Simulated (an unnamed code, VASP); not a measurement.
C in VASP and in the unnamed code

INCAR

```
ALGO = Normal ; EDIFF = 1E-6
ENCUT = 1300 ; GGA = CA
GGA_COMPAT = False ; ISIF = 2
ISMEAR = 0 ; LASPH = True
LCHARG = True ; LELF = True
LREAL = False ; LVHAR = True
LWAVE = False ; NBANDS = 11
NELM = 120 ; PREC = Accurate
SIGMA = 0.02
```

The input KPOINTS:

```
k-points
0
Gamma
  12 12 12
```

POSCAR

```
C
1.0
    0.0000000000      1.7657234630      1.7657234630
    1.7657234630      0.0000000000      1.7657234630
    1.7657234630      1.7657234630      0.0000000000
C
2
Direct
    0.0000000000      0.0000000000      0.0000000000
    0.2500000000      0.2500000000      0.2500000000
```

Input for the unnamed code:

```yaml
crystal:
  lattice:
    - [0.0, 1.765723463, 1.765723463]
    - [1.765723463, 0.0, 1.765723463]
    - [1.765723463, 1.765723463, 0.0]
  atoms:
    - { symbol: C, position: [0.0, 0.0, 0.0] }
    - { symbol: C, position: [0.25, 0.25, 0.25] }
basis:
  ecutwfc: 420
kpoints:
  mp_grid: { grid: [12, 12, 12] }
  band_path:
    path:
      - [[0.0, 0.0, 0.0], [0.5, 0.0, 0.5], [0.625, 0.25, 0.625]]
      - [[0.375, 0.375, 0.75], [0.0, 0.0, 0.0], [0.5, 0.5, 0.5], [0.5, 0.25, 0.75], [0.5, 0.0, 0.5]]
    npoints: 10
hamiltonian:
  xc: lda
  pseudopotentials: { kind: paw, paw: { folder: soft_1 } }
scf:
  occupations: { method: gaussian, width: 0.02 }
  n_extra_bands: 7
output:
  forces: true
  stress: true
  eigenvalues: true
```

Alike in both runs: task single point; functional LDA; k mesh 12 × 12 × 12; occupations gaussian, width 0.02 eV; no spin polarisation.

```csv
,VASP,unnamed code
version,VASP 6.6.1,unnamed code
potentials or method,"VASP PAW LDA potentials, release 64 (C_h)","scalar-relativistic, plane waves, PAW"
plane-wave cutoff (eV),1300,420
valence electrons in the cell,8,8
```

```tsv
	VASP	unnamed code	unnamed code less VASP
gap on the k mesh at the Fermi level (eV)	4.20	4.20	+0.002
least direct gap on the mesh (eV)	5.63	5.62	-0.004
pressure (GPa)	1.0	0.0	-1.03
```

The unnamed code warns that its potentials were made for another functional, while VASP's fit it. LDA's correlation is that of Perdew and Zunger in VASP and of Perdew and Wang (1992) in the unnamed code.

Cost of the runs:

- unnamed code: 0.3 s of wall time on 4 threads of an Intel Xeon 6975P-C (Granite Rapids), started by `dft run input.yaml --threads 4 --pin off --max-ram 10240MiB --backend cpu --events-out ev --progress --plain --runs-dir out`.

Each time is that of a single run on a shared host, so it is rough. A time includes anything else that the run computed. The unnamed code was a development build.
